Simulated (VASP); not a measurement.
**SbS3: single point with PBE**

SbS3:

```xyz
4
Lattice="-2.1707 2.1707 4.8488 2.1707 -2.1707 4.8488 2.1707 2.1707 -4.8488" Properties=species:S:1:pos:R:3 pbc="T T T"
Sb    0.0000    0.0000    0.0000
S     0.0000    0.0000    4.8488
S     2.1707    0.0000    2.4244
S     0.0000    2.1707    2.4244
```

| Quantity | Value |
| --- | --- |
| Program | VASP 6.6.1 |
| Task | single point |
| Functional | PBE |
| Potentials or basis | VASP PAW PBE potentials, release 64 (Sb, S) |
| Cutoff | 500 eV |
| k mesh | 6 × 6 × 6 |
| Occupations | gaussian, width 0.1 eV |
| Spin | no spin polarisation |
| Dipole correction | no |
| Further INCAR settings | ALGO = Normal; EDIFF = 1e-06; NBANDS = 20 |

```yaml
Pressure: -9.7 GPa
Band_gap_on_the_k_mesh: zero (an odd number of electrons rules out a gap without spin polarisation)
```

Stress tensor (GPa, compression positive):
```
-11.39   0.00   0.00
  0.00 -11.39   0.00
  0.00   0.00  -6.17
```

Levels at points of the mesh, in eV from the Fermi level:
```
           k point  band 9  band 10  band 11  band 12  band 13  band 14
(0.00, 0.00, 0.00)   -2.95    -1.47    -0.51     0.22     0.22     2.75
(0.50, 0.00, 0.00)   -1.86    -1.30    -0.90    -0.79     0.51     0.70
(0.50, 0.50, 0.00)   -2.02    -1.31     0.32     1.24     1.27     1.86
(0.50, 0.50, 0.50)   -1.24    -1.15    -0.87     0.60     0.60     1.04
```

It took 70 s on 1 thread of Intel Xeon 8481C, on a shared host, peak memory 0.26 GiB.

Caveat: the stress differs along the axes, from -11 to -6 GPa; spin-orbit coupling is left out, which moves the levels of the heavy elements; an odd number of electrons without spin polarisation forces a metal; a magnetic or distorted state may lie lower.
